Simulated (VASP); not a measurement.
# WSe2 in VASP: single point with PBEsol+D3(BJ)

Aim: the single point of WSe2 with PBEsol+D3(BJ).

All numbers are computed with VASP 6.6.1; they aren't measurements. Logs are shortened: lines on timing, memory, paths and dates and some standing lists are left out, and cuts for length are marked.

### Step 1. The cell of the first run

The cell holds a slab with vacuum, 3 atoms: a = 3.240 Å, b = 3.240 Å, c = 25.190 Å, α = 90.00°, β = 90.00°, γ = 120.00°.

### Step 2. Single point, PBEsol+D3(BJ)

File INCAR:

```
SYSTEM = WSe2
ALGO = Normal ; DIPOL = 0.5 0.5 0.642
EDIFF = 1E-6 ; ENCUT = 400
GGA = PS ; GGA_COMPAT = .FALSE.
IDIPOL = 3 ; ISIF = 2
ISMEAR = 0 ; IVDW = 12
LASPH = .TRUE. ; LCHARG = .FALSE.
LDIPOL = .TRUE. ; LREAL = .FALSE.
LWAVE = .FALSE. ; NBANDS = 20
NELM = 120 ; NELMDL = -8
PREC = Accurate ; SIGMA = 0.04
```

File KPOINTS:

```
k-points
0
G
  12 12 1
  0 0 0
```

File POSCAR:

```
WSe2
1.0
    3.2404358122      0.0000000000      0.0000000000
   -1.6202179061      2.8062997327      0.0000000000
    0.0000000000      0.0000000000     25.1902564754
Se W
2 1
Direct
    0.6666666667      0.3333333333      0.5741792940
    0.6666666667      0.3333333333      0.7086370508
    0.0000000000      1.0000000000      0.6420903323
```

Potentials or basis: VASP PAW PBE potentials, release 64 (Se, W_sv).

Run with:

```console
$ cat potpaw_PBE.64/Se/POTCAR potpaw_PBE.64/W_sv/POTCAR > POTCAR
$ mpirun -np 1 vasp_std > vasp.out
```

OUTCAR:

```text
SYSTEM = WSe2
   EDIFF = 1E-6
   ENCUT = 400
   GGA = PS
   ISIF = 2
   ISMEAR = 0
   IVDW = 12
   LASPH = .TRUE.
   LREAL = .FALSE.
   NELM = 120
   NELMDL = -8
   PREC = Accurate
 IVDW          = 12

 ion  position               nearest neighbor table
   1  0.667  0.333  0.574-   3 2.54   3 2.54   3 2.54
   2  0.667  0.333  0.709-   3 2.51   3 2.51   3 2.51
   3  0.000  0.000  0.642-   2 2.51   2 2.51   2 2.51   1 2.54   1 2.54   1 2.54

  LATTYP: Found a hexagonal cell.
 ALAT       =     3.2404358122
 C/A-ratio  =     7.7737248738

  Lattice vectors:

 A1 = (   3.2404358122,   0.0000000000,   0.0000000000)
 A2 = (  -1.6202179061,   2.8062997327,   0.0000000000)
 A3 = (   0.0000000000,   0.0000000000,  25.1902564754)

Analysis of symmetry for initial positions (statically):
=====================================================================
 Subroutine PRICEL returns:
 Original cell was already a primitive cell.

 Routine SETGRP: Setting up the symmetry group for a
 hexagonal supercell.

 Subroutine GETGRP returns: Found  6 space group operations
 (whereof  6 operations were pure point group operations)
 out of a pool of 24 trial point group operations.

The static configuration has the point symmetry C_3v.

Analysis of symmetry for dynamics (positions and initial velocities):
=====================================================================
 Subroutine PRICEL returns:
 Original cell was already a primitive cell.

 Routine SETGRP: Setting up the symmetry group for a
 hexagonal supercell.

 Subroutine GETGRP returns: Found  6 space group operations
 (whereof  6 operations were pure point group operations)
 out of a pool of 24 trial point group operations.

The dynamic configuration has the point symmetry C_3v.

 Subroutine INISYM returns: Found  6 space group operations
 (whereof  6 operations are pure point group operations),
 and found     1 'primitive' translations

----------------------------------------------------------------------------------------

                                     Primitive cell

  volume of cell :     229.0710

  direct lattice vectors                    reciprocal lattice vectors
     3.240435812  0.000000000  0.000000000     0.308600465  0.178170562  0.000000000
    -1.620217906  2.806299733  0.000000000     0.000000000  0.356341124  0.000000000
     0.000000000  0.000000000 25.190256475     0.000000000  0.000000000  0.039697889

  length of vectors
     3.240435812  3.240435812 25.190256475     0.356341124  0.356341124  0.039697889

  position of ions in fractional coordinates (direct lattice)
     0.666666667  0.333333333  0.574179294
     0.666666667  0.333333333  0.708637051
     0.000000000  0.000000000  0.642090332

  ion indices of the primitive-cell ions
   primitive index   ion index
                 1           1
                 2           2
                 3           3

----------------------------------------------------------------------------------------

 KPOINTS: k-points

Automatic generation of k-mesh.
 Grid dimensions read from file:
 generate k-points for:   12   12    1

 Generating k-lattice:

  Cartesian coordinates                     Fractional coordinates (reciprocal lattice)
     0.025716705  0.014847547  0.000000000     0.083333333  0.000000000  0.000000000
     0.000000000  0.029695094  0.000000000     0.000000000  0.083333333  0.000000000
     0.000000000  0.000000000  0.039697889     0.000000000  0.000000000  1.000000000

  Length of vectors
     0.029695094  0.029695094  0.039697889

  Shift w.r.t. Gamma in fractional coordinates (k-lattice)
     0.000000000  0.000000000  0.000000000

 Subroutine IBZKPT returns following result:
 ===========================================

 Found     19 irreducible k-points:

 Following reciprocal coordinates:
            Coordinates               Weight
  0.000000  0.000000  0.000000      1.000000
  0.083333  0.000000  0.000000      6.000000
  0.166667  0.000000  0.000000      6.000000
  0.250000  0.000000  0.000000      6.000000
  0.333333  0.000000  0.000000      6.000000
  0.416667 -0.000000  0.000000      6.000000
[... 11 lines left out ...]
  0.333333  0.250000  0.000000     12.000000
  0.333333  0.333333  0.000000      2.000000
   k-points           NKPTS =     19   k-points in BZ     NKDIM =     19   number of bands    NBANDS=     20
   number of dos      NEDOS =    301   number of ions     NIONS =      3
   total plane-waves  NPLWV =  96768
   dimension x,y,z NGX =    24 NGY =   24 NGZ =  168
   dimension x,y,z NGXF=    48 NGYF=   48 NGZF=  336
   ions per type =               2   1
   NGX,Y,Z   is equivalent  to a cutoff of  12.31, 12.31, 11.09 a.u.
   NGXF,Y,Z  is equivalent  to a cutoff of  24.63, 24.63, 22.17 a.u.
 SYSTEM =  WSe2
   PREC   = accura    normal or accurate (medium, high low for compatibility)
   ISTART =      0    job   : 0-new  1-cont  2-samecut
   ICHARG =      2    charge: 1-file 2-atom 10-const
   ISPIN  =      1    spin polarized calculation?
   LNONCOLLINEAR =      F non collinear calculations
   LSORBIT =      F    spin-orbit coupling
   LASPH  =      T    aspherical Exc in radial PAW
   ENCUT  =  400.0 eV  29.40 Ry    5.42 a.u.   5.28  5.28 41.08*2*pi/ulx,y,z
   NELM   =    120;   NELMIN=  2; NELMDL= -8     # of ELM steps
   EDIFF  = 0.1E-05   stopping-criterion for ELM
   LREAL  =      F    real-space projection
   EDIFFG = 0.1E-04   stopping-criterion for IOM
   NSW    =      0    number of steps for IOM
   IBRION =     -1    ionic relax: 0-MD 1-quasi-New 2-CG
   NFREE  =      0    steps in history (QN), initial steepest desc. (CG)
   ISIF   =      2    stress and relaxation
   ISYM   =      2    0-nonsym 1-usesym 2-fastsym
   POTIM  = 0.5000    time-step for ionic-motion
   TEBEG  =    0.0;   TEEND  =   0.0 temperature during run
   PSTRESS=    0.0 pullay stress
   NELECT =      26.0000    total number of electrons
   NUPDOWN=      -1.0000    fix difference up-down
   EMIN   =  10.00;   EMAX   =-10.00  energy-range for DOS
   EFERMI =   0.00;   METHOD = LEGACY
   ISMEAR =     0;   SIGMA  =   0.04  broadening in eV -4-tet -1-fermi 0-gaus
   EFERMI_NEDOS =   21; number of points for ismear=-14 and -15
   IALGO  =     38    algorithm
   IMIX   =      4    mixing-type and parameters
     AMIX     =   0.40;   BMIX     =  1.00
     AMIX_MAG =   1.60;   BMIX_MAG =  1.00
  volume/ion in A,a.u.               =      76.36       515.28
  Fermi-wavevector in a.u.,A,eV,Ry     =   0.792640  1.497872  8.548241  0.628278
  Thomas-Fermi vector in A             =   1.898418
   LORBIT       =      0    0 simple, 1 ext, 2 COOP (PROOUT), +10 PAW based schemes
   GGA     = PS    functional components
   LHFCALC =     F    Hartree Fock is set to
   AEXX    =    0.0000 exact exchange contribution
   IVDW    =    12    specifies the selected vdW correction
   LEPSILON=     F    determine dielectric tensor
   LRPA    =     F    only Hartree local field effects (RPA)
 non-spin polarized calculation
 Gauss-broadening in eV      SIGMA  =   0.04
  energy-cutoff  :      400.00
  volume of cell :      229.07
 maximum number of plane-waves:      4184
 NGX is ok and might be reduce to    24
   NGX = 11   NGY = 11   NGZ = 83

 dipolmoment           0.000000      0.000000     -0.000066 electrons x Angstroem

 number of electron      26.0000002 magnetization

 dipolmoment           0.000000      0.000000      0.001499 electrons x Angstroem

 Free energy of the ion-electron system (eV)
  ---------------------------------------------------
  ext. energy  EPLUGINS =         0.00000000
  ---------------------------------------------------
  free energy    TOTEN  =       -23.22048055 eV

  energy without entropy =      -23.22048055  energy(sigma->0) =      -23.22048055

 E-fermi :  -2.0179     XC(G=0):  -3.2602

 val. band max:       -2.1922541930   @ k =   0.3333   0.3333   0.0000
 cond. band min:      -0.5913224696   @ k =   0.1667   0.1667   0.0000
 fundamental gap:      1.6009317234
 Fermi energy:        -2.0179339267

 k-point     1 :       0.0000    0.0000    0.0000
  band No.  band energies     occupation
      1     -76.1183      2.00000
      2     -40.4018      2.00000
      3     -40.2164      2.00000
      4     -40.2164      2.00000
      5     -17.1568      2.00000
      6     -15.8980      2.00000
[... 12 lines left out ...]
     19       2.5959      0.00000
     20       2.9706      0.00000

 k-point     2 :       0.0833    0.0000    0.0000
  band No.  band energies     occupation
      1     -76.1174      2.00000
      2     -40.3982      2.00000
      3     -40.2351      2.00000
      4     -40.2208      2.00000
      5     -17.0450      2.00000
      6     -15.8396      2.00000
[... 12 lines left out ...]
     19       2.7406      0.00000
     20       3.1605      0.00000

 k-point     3 :       0.1667    0.0000    0.0000
  band No.  band energies     occupation
      1     -76.1151      2.00000
      2     -40.3885      2.00000
      3     -40.2859      2.00000
      4     -40.2327      2.00000
      5     -16.7236      2.00000
      6     -15.6721      2.00000
[... 12 lines left out ...]
     19       3.1470      0.00000
     20       3.5834      0.00000

 k-point     4 :       0.2500    0.0000    0.0000
  band No.  band energies     occupation
      1     -76.1118      2.00000
      2     -40.3752      2.00000
      3     -40.3544      2.00000
      4     -40.2489      2.00000
      5     -16.2373      2.00000
      6     -15.4209      2.00000
[... 314 lines left out ...]
 k-point    18 :       0.3333    0.2500    0.0000
  band No.  band energies     occupation
      1     -76.1042      2.00000
      2     -40.4421      2.00000
      3     -40.3603      2.00000
      4     -40.3435      2.00000
      5     -14.7550      2.00000
      6     -14.6471      2.00000
[... 12 lines left out ...]
     19       5.0075      0.00000
     20       6.2671      0.00000

 k-point    19 :       0.3333    0.3333    0.0000
  band No.  band energies     occupation
      1     -76.1037      2.00000
      2     -40.4202      2.00000
      3     -40.3937      2.00000
      4     -40.3417      2.00000
      5     -14.6641      2.00000
      6     -14.5826      2.00000
[... 12 lines left out ...]
     19       4.4264      0.00000
     20       6.4985      0.00000

------------------------ aborting loop because EDIFF is reached ----------------------------------------

 vacuum level on the upper side and lower side of the slab       (xc-potential included)         0.006        -0.023

 Edisp (eV)   -0.87449

 E8    (eV) :    -0.6098

  FORCE on cell =-STRESS in cart. coord.  units (eV):
  Direction    XX          YY          ZZ          XY          YZ          ZX
  --------------------------------------------------------------------------------------
  -------------------------------------------------------------------------------------
  Total      -0.15339    -0.15339    -0.58702     0.00000    -0.00000     0.00000
  in kB      -1.07287    -1.07287    -4.10578     0.00000    -0.00000     0.00000
  external pressure =       -2.08 kB  Pullay stress =        0.00 kB

 VOLUME and BASIS-vectors are now :
 -----------------------------------------------------------------------------
  energy-cutoff  :      400.00
  volume of cell :      229.07
      direct lattice vectors                 reciprocal lattice vectors
     3.240435812  0.000000000  0.000000000     0.308600465  0.178170562  0.000000000
    -1.620217906  2.806299733  0.000000000     0.000000000  0.356341124  0.000000000
     0.000000000  0.000000000 25.190256475     0.000000000  0.000000000  0.039697889

 POSITION                                       TOTAL-FORCE (eV/Angst)
 -----------------------------------------------------------------------------------
      1.62022      0.93543     14.46372        -0.000000     -0.000000      0.417108
      1.62022      0.93543     17.85075         0.000000      0.000000      0.094802
      0.00000      0.00000     16.17442        -0.000000     -0.000000     -0.511910
 -----------------------------------------------------------------------------------
    total drift:                               -0.000000      0.000000     -0.000669

  FREE ENERGIE OF THE ION-ELECTRON SYSTEM (eV)
  ---------------------------------------------------
  free  energy   TOTEN  =       -24.0949720916 eV

  energy  without entropy=      -24.0949720916  energy(sigma->0) =      -24.09497209

 vacuum level on the upper side and lower side of the slab         2.906         2.877
```

Run time: 82 s. Hardware: 1 thread of Intel Xeon 8481C, shared host; peak memory 0.33 GiB.

Results:

| Quantity | Value |
| --- | --- |
| Free energy | -24.0950 eV |
| Largest force | 0.512 eV/Å |
| Band gap on the k mesh | 1.60 eV (least direct gap 1.84 eV) |
| Dispersion energy per atom | -0.291 eV |

Forces on the atoms (eV/Å):
```
Se   0.000  0.000  0.417
Se   0.000  0.000  0.095
W    0.000  0.000 -0.512
```

Levels at points of the mesh, in eV from the valence-band top:
| k point | band 11 | band 12 | band 13 | band 14 | band 15 | band 16 |
| --- | --- | --- | --- | --- | --- | --- |
| (0.00, 0.00, 0.00) | -1.05 | -1.05 | -0.56 | 3.12 | 3.12 | 3.31 |
| (0.50, 0.00, 0.00) | -2.30 | -1.06 | -0.74 | 2.66 | 2.88 | 3.74 |

Caveat: the PAW data sets were made with another functional, which shifts forces and pressure a little; spin-orbit coupling is left out, which moves the levels of the heavy elements.
